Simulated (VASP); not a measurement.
# Sn (Im-3m) in VASP: notebook, part 2 of 2

VASP 6.6.1. Earlier steps stand in the parts before.

### Step 4. Relaxation of cell and atoms, PBE

This run uses another cell than the first one, of 19.43 Å³/atom.

INCAR reads:

```
  PREC = Accurate
  ENCUT = 600
  EDIFF = 1E-7
  ISMEAR = -1
  SIGMA = 0.03
  LREAL = F
  LASPH = T
  NELM = 80
  ALGO = Normal
  ISIF = 3
  LWAVE = F
  LCHARG = F
  GGA = PE
  IBRION = 2
  NSW = 100
  EDIFFG = -0.005
```

KPOINTS reads:

```
regular mesh
0
Gamma
  15 15 15
```

POSCAR reads:

```
Sn
1.0
   -1.6934673112      1.6934673112      1.6934673112
    1.6934673112     -1.6934673112      1.6934673112
    1.6934673112      1.6934673112     -1.6934673112
Sn
1
Direct
    0.0000000000      0.0000000000      0.0000000000
```

Potentials or basis: VASP PAW PBE potentials, release 64 (Sn_d).

Command:

```sh
$ cat potpaw_PBE.64/Sn_d/POTCAR > POTCAR
$ mpirun -np 1 vasp_std > vasp.out
```

OUTCAR:

```text
PREC = Accurate
   ENCUT = 600
   EDIFF = 1E-7
   ISMEAR = -1
   LREAL = F
   LASPH = T
   NELM = 80
   ISIF = 3
   GGA = PE
   IBRION = 2
   NSW = 100
   EDIFFG = -0.005

 ion  position               nearest neighbor table
   1  0.000  0.000  0.000-

  LATTYP: Found a body centered cubic cell.
 ALAT       =     3.3869346224

  Lattice vectors:

 A1 = (  -1.6934673112,   1.6934673112,   1.6934673112)
 A2 = (   1.6934673112,  -1.6934673112,   1.6934673112)
 A3 = (   1.6934673112,   1.6934673112,  -1.6934673112)

Analysis of symmetry for initial positions (statically):
=====================================================================
 Subroutine PRICEL returns:
 Original cell was already a primitive cell.

 Routine SETGRP: Setting up the symmetry group for a
 body centered cubic supercell.

 Subroutine GETGRP returns: Found 48 space group operations
 (whereof 48 operations were pure point group operations)
 out of a pool of 48 trial point group operations.

The static configuration has the point symmetry O_h .

Analysis of symmetry for dynamics (positions and initial velocities):
[... 126 lines left out ...]
   IALGO  =     38    algorithm
   IMIX   =      4    mixing-type and parameters
     AMIX     =   0.40;   BMIX     =  1.00
     AMIX_MAG =   1.60;   BMIX_MAG =  1.00
  volume/ion in A,a.u.               =      19.43       131.10
  Fermi-wavevector in a.u.,A,eV,Ry     =   1.467757  2.773658 29.311157  2.154309
  Thomas-Fermi vector in A             =   2.583336
   LORBIT       =      0    0 simple, 1 ext, 2 COOP (PROOUT), +10 PAW based schemes
   GGA     = PE    functional components
   LHFCALC =     F    Hartree Fock is set to
   AEXX    =    0.0000 exact exchange contribution
   IVDW    =     0    specifies the selected vdW correction
   LEPSILON=     F    determine dielectric tensor
   LRPA    =     F    only Hartree local field effects (RPA)
 conjugate gradient relaxation of ions
 non-spin polarized calculation
  energy-cutoff  :      600.00
  volume of cell :       19.43
 maximum number of plane-waves:       678
   NGX = 11   NGY = 11   NGZ = 11

--------------------------------------- Ionic step        1  -------------------------------------------

 number of electron      13.9999992 magnetization

 Free energy of the ion-electron system (eV)
  ---------------------------------------------------
  ext. energy  EPLUGINS =         0.00000000
  ---------------------------------------------------
  free energy    TOTEN  =        -3.07060760 eV

  energy without entropy =       -3.06958075  energy(sigma->0) =       -3.07009417

 E-fermi :  12.8269     XC(G=0): -12.0463

 val. band max:       12.8261187305   @ k =  -0.3333   0.4667   0.1333
 cond. band min:      12.9055674142   @ k =   0.4000   0.2000   0.0000
 fundamental gap:      0.0794486837
 Fermi energy:        12.8269216657
[... 820 lines left out ...]
--------------------------------------- Ionic step        5  -------------------------------------------

 number of electron      14.0000005 magnetization

 Free energy of the ion-electron system (eV)
  ---------------------------------------------------
  ext. energy  EPLUGINS =         0.00000000
  ---------------------------------------------------
  free energy    TOTEN  =        -3.76889328 eV

  energy without entropy =       -3.76610724  energy(sigma->0) =       -3.76750026

 E-fermi :   7.9252     XC(G=0): -10.2986

 val. band max:        7.9194951421   @ k =   0.2667   0.0667   0.0000
 cond. band min:       7.9285206968   @ k =   0.2000   0.2000   0.2000
 fundamental gap:      0.0090255548
 Fermi energy:         7.9252321041
[... 364 lines left out ...]
  FREE ENERGIE OF THE ION-ELECTRON SYSTEM (eV)
  ---------------------------------------------------
  free  energy   TOTEN  =        -3.7688932795 eV

  energy  without entropy=       -3.7661072391  energy(sigma->0) =       -3.76750026

 reached required accuracy - stopping structural energy minimisation
```

OSZICAR:

```text
N       E                     dE             d eps       ncg     rms          rms(c)
DAV:   1     0.757823694565E+02    0.75782E+02   -0.81261E+03  2666   0.234E+03
DAV:   2     0.676095897545E+00   -0.75106E+02   -0.73015E+02  2712   0.357E+02
DAV:   3    -0.304338743296E+01   -0.37195E+01   -0.36831E+01  2980   0.734E+01
[... 48 lines left out ...]
DAV:   3    -0.376890374514E+01    0.33872E-03   -0.94079E-04  3789   0.617E-01    0.126E-02
DAV:   4    -0.376889285201E+01    0.10893E-04   -0.23083E-05  2901   0.712E-02    0.342E-03
DAV:   5    -0.376889290368E+01   -0.51669E-07   -0.11113E-06  3915   0.987E-03    0.180E-03
DAV:   6    -0.376889335396E+01   -0.45028E-06   -0.21109E-07  2769   0.790E-03    0.272E-04
DAV:   7    -0.376889327950E+01    0.74455E-07   -0.45877E-09  1347   0.913E-04
   5 F= -.37688933E+01 E0= -.37675003E+01  d E =-.499839E-04
```

Wall time 2.1 min (1 thread of AMD EPYC 7R43 (Zen 3), shared host); peak memory 0.14 GiB.

Results:

```yaml
Free_energy: -3.7689 eV
Relaxed_volume: 27.59 Å³/atom
Relaxed_cell: a = 3.297 Å, b = 3.297 Å, c = 3.297 Å, α = 109.47°, β = 109.47°, γ = 109.47°
Space_group_after_relaxing_to_0.1_Å: Im-3m (No. 229)
Energy_gained_by_relaxing: 698.3 meV/atom
Ionic_steps: 5
Pressure_after_relaxing: 0.0 GPa
Band_gap_on_the_k_mesh: zero (bands 7 and 8 overlap by 10.25 eV)
```

Step by step:
```tsv
step	energy change (eV)	largest force (eV/Å)	pressure (GPa)	volume (Å³)
1	0.0000	0.0000	39.10	19.43
2	-0.4721	0.0000	-6.75	36.03
3	-0.6983	0.0000	0.12	27.50
4	-0.6982	0.0000	-0.16	27.69
5	-0.6983	0.0000	0.00	27.59
```

Final structure:
```
Sn
1.0
    -1.90349    1.90349    1.90349
     1.90349   -1.90349    1.90349
     1.90349    1.90349   -1.90349
Sn
1
Direct
  0.00000 0.00000 0.00000
```

Levels at points of the mesh, in eV from the Fermi level:
```csv
k point,band 3,band 4,band 5,band 6,band 7,band 8,band 9,band 10,band 11
"(0.00, 0.00, 0.00)",-21.57,-21.44,-21.44,-10.99,7.82,7.82,7.82,12.07,12.07
```

Caveat: the volume moved by over 15 % at a fixed basis, so the end points are rough; spin-orbit coupling is left out, which moves the levels of the heavy elements.

### Step 5. Single point, PBE, non-collinear spin, zero start, spin-orbit coupling

INCAR reads:

```
SYSTEM = Sn
  ALGO = Normal
  EDIFF = 1E-6
  ENCUT = 520
  GGA = PE
  GGA_COMPAT = .FALSE.
  ISIF = 2
  ISMEAR = -1
  LASPH = .TRUE.
  LCHARG = .FALSE.
  LORBIT = 11
  LORBMOM = .TRUE.
  LREAL = .FALSE.
  LSORBIT = .TRUE.
  LWAVE = .FALSE.
  MAGMOM = 0 0 0
  NBANDS = 25
  NELM = 150
  PREC = Accurate
  SIGMA = 0.03
```

KPOINTS reads:

```
k-points
0
G
  15 15 15
  0 0 0
```

POSCAR reads:

```
Sn
1.0
   -1.9031242745      1.9031242745      1.9031242745
    1.9031242745     -1.9031242745      1.9031242745
    1.9031242745      1.9031242745     -1.9031242745
Sn
1
Direct
    0.0000000000      0.0000000000      0.0000000000
```

Potentials or basis: VASP PAW PBE potentials, release 64 (Sn_d).

Command:

```sh
$ cat potpaw_PBE.64/Sn_d/POTCAR > POTCAR
$ mpirun -np 1 vasp_ncl > vasp.out
```

OUTCAR:

```text
SYSTEM = Sn
   EDIFF = 1E-6
   ENCUT = 520
   GGA = PE
   ISIF = 2
   ISMEAR = -1
   LASPH = .TRUE.
   LORBIT = 11
   LREAL = .FALSE.
   LSORBIT = .TRUE.
   NELM = 150
   PREC = Accurate

 ion  position               nearest neighbor table
   1  0.000  0.000  0.000-

  LATTYP: Found a body centered cubic cell.
 ALAT       =     3.8062485490

  Lattice vectors:

 A1 = (  -1.9031242745,   1.9031242745,   1.9031242745)
 A2 = (   1.9031242745,  -1.9031242745,   1.9031242745)
 A3 = (   1.9031242745,   1.9031242745,  -1.9031242745)

Analysis of symmetry for initial positions (statically):
=====================================================================
 Subroutine PRICEL returns:
 Original cell was already a primitive cell.
[... 918 lines left out ...]
 ----------------------------------------
            0.000  -0.000  -0.000

 Spin-Orbit-Coupling matrix elements

 Ion:    1  E_soc:     -0.1090027
 l=   1
     0.0000000    -0.0120261    -0.0120261
    -0.0120261     0.0000000    -0.0120261
    -0.0120261    -0.0120261     0.0000000
 l=   2
     0.0000000    -0.0012221     0.0000000    -0.0012221    -0.0049190
    -0.0012221     0.0000000    -0.0036892    -0.0012221    -0.0012297
     0.0000000    -0.0036892     0.0000000    -0.0036892     0.0000000
    -0.0012221    -0.0012221    -0.0036892     0.0000000    -0.0012297
    -0.0049190    -0.0012297     0.0000000    -0.0012297     0.0000000
 l=   3
     0.0000000     0.0000000     0.0000000     0.0000000     0.0000000     0.0000000     0.0000000
     0.0000000     0.0000000     0.0000000     0.0000000     0.0000000     0.0000000     0.0000000
     0.0000000     0.0000000     0.0000000     0.0000000     0.0000000     0.0000000     0.0000000
     0.0000000     0.0000000     0.0000000     0.0000000     0.0000000     0.0000000     0.0000000
     0.0000000     0.0000000     0.0000000     0.0000000     0.0000000     0.0000000     0.0000000
     0.0000000     0.0000000     0.0000000     0.0000000     0.0000000     0.0000000     0.0000000
     0.0000000     0.0000000     0.0000000     0.0000000     0.0000000     0.0000000     0.0000000

 total charge

# of ion       s       p       d       tot
------------------------------------------
    1        1.290   0.883   9.970  12.142

 magnetization (x)

# of ion       s       p       d       tot
------------------------------------------
    1        0.000   0.000  -0.000  -0.000

 magnetization (y)

# of ion       s       p       d       tot
------------------------------------------
    1       -0.000   0.000   0.000  -0.000

 magnetization (z)

# of ion       s       p       d       tot
------------------------------------------
    1        0.000   0.000  -0.000  -0.000
```

It took 3.8 min on 1 thread of AMD EPYC 7R43 (Zen 3), shared host; peak memory 0.27 GiB.

Results:

```yaml
Free_energy: -3.8259 eV
Pressure: 0.0 GPa
Net_moment: 0.00 μB per cell
Valence_electrons_inside_the_program's_atomic_spheres: Sn 12.14
```

Moments on the atoms (μB; x, y, z):
```
Sn  0.00 0.00 0.00
```

### Step 6. Summary

| task | level | potentials or basis | spin | cell | cutoff (eV) | gap on the mesh (eV) | pressure (GPa) |
| --- | --- | --- | --- | --- | --- | --- | --- |
| single point | PBE | VASP PAW PBE potentials, release 64 (Sn_d) | off | a = 3.296 Å, angles 109.5°, 1 atom | 520 | none | 0.0 |
| single point | LDA | VASP PAW LDA potentials, release 64 (Sn_d) | off | a = 3.296 Å, angles 109.5°, 1 atom | 520 | none | -4.0 |
| relaxation of cell and atoms | PBE | VASP PAW PBE potentials, release 64 (Sn_d) | off | relaxed from a = 2.933 Å, angles 109.5°, 1 atom | 600 | none | 0.0 |
| single point | PBE | VASP PAW PBE potentials, release 64 (Sn_d) | non-collinear, zero start, SOC | a = 3.296 Å, angles 109.5°, 1 atom | 520 | - | 0.0 |

Alike in all rows: k mesh 15 × 15 × 15; smearing fermi-dirac 0.03 eV.

Caveats: spin-orbit coupling is left out, which moves the levels of the heavy elements (at least some runs); the cell stands under tension (at least some runs); the volume moved by over 15 % at a fixed basis, so the end points are rough (at least some runs).

Absolute energies hang on the potentials; compare differences alone.
